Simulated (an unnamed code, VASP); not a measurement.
**One calculation of InAs3, two programs**

File INCAR:

```
SYSTEM = InAs3
PREC = Accurate ; ENCUT = 500
EDIFF = 1E-6 ; ISMEAR = 0
SIGMA = 0.1 ; LREAL = .FALSE.
LASPH = .TRUE. ; NELM = 120
ALGO = Normal ; ISIF = 2
LWAVE = .FALSE. ; LCHARG = .FALSE.
GGA = PE ; NBANDS = 22
GGA_COMPAT = .FALSE.
```

The input KPOINTS:

```
regular mesh
0
G
  4 4 4
  0 0 0
```

POSCAR

```
InAs3
1.0
    0.0000000000      3.6711602542      3.6711602542
    3.6711602542      0.0000000000      3.6711602542
    3.6711602542      3.6711602542      0.0000000000
In As
1 3
Direct
    0.0000000000      0.0000000000      0.0000000000
    0.5000000000      0.5000000000      0.5000000000
    0.2500000000      0.2500000000      0.2500000000
    0.7500000000      0.7500000000      0.7500000000
```

Input for the unnamed code:

```yaml
crystal:
  lattice:
    - [0.0, 3.6711602542, 3.6711602542]
    - [3.6711602542, 0.0, 3.6711602542]
    - [3.6711602542, 3.6711602542, 0.0]
  atoms:
    - { symbol: In, position: [0.0, 0.0, 0.0] }
    - { symbol: As, position: [0.5, 0.5, 0.5] }
    - { symbol: As, position: [0.25, 0.25, 0.25] }
    - { symbol: As, position: [0.75, 0.75, 0.75] }
basis:
  ecutwfc: 420
kpoints:
  mp_grid: { grid: [4, 4, 4] }
hamiltonian:
  xc: pbe
scf:
  occupations: { method: gaussian, width: 0.1 }
  lower_state_search: "off"
output:
  forces: true
  stress: true
  eigenvalues: true
```

Alike in both runs: task single point; functional PBE; k mesh 4 × 4 × 4; occupations gaussian, width 0.1 eV; no spin polarisation.

|  | VASP | unnamed code |
| --- | --- | --- |
| version | VASP 6.6.1 | unnamed code |
| potentials or method | VASP PAW PBE potentials, release 64 (In_d, As), cutoff 500 eV | scalar-relativistic, plane waves, PAW |
| valence electrons in the cell | 28 | 58 |

|  | VASP | unnamed code | unnamed code less VASP |
| --- | --- | --- | --- |
| gap on the k mesh at the Fermi level (eV) | none | none | - |
| pressure (GPa) | -8.2 | -8.2 | +0.02 |

A gap of «none» marks a metal or a gap that the smearing closes. VASP's potentials hold 28 valence electrons a cell and the unnamed code's 58, so a difference there can come from the potentials and not from the codes.

The k mesh is coarse, so the values compare programs but aren't converged.

Cost of the runs:

|  | unnamed code | VASP |
| --- | --- | --- |
| wall time | 3.6 s | not given |
| run on | 1 thread | 1 core |
| processor | Intel Xeon Platinum 8259CL (Skylake/Cascade Lake) | AMD EPYC 9R45 (Zen 5) |
| launch command | `dft run input.yaml --threads 1 --pin off --max-ram 2560MiB --backend cpu --events-out ev --progress --plain --runs-dir out` | `mpirun -np 1 vasp_std > vasp.out` |

Each time is that of a single run on a shared host, so it is rough. A run may also have computed things that aren't shown. The unnamed code was a development build.
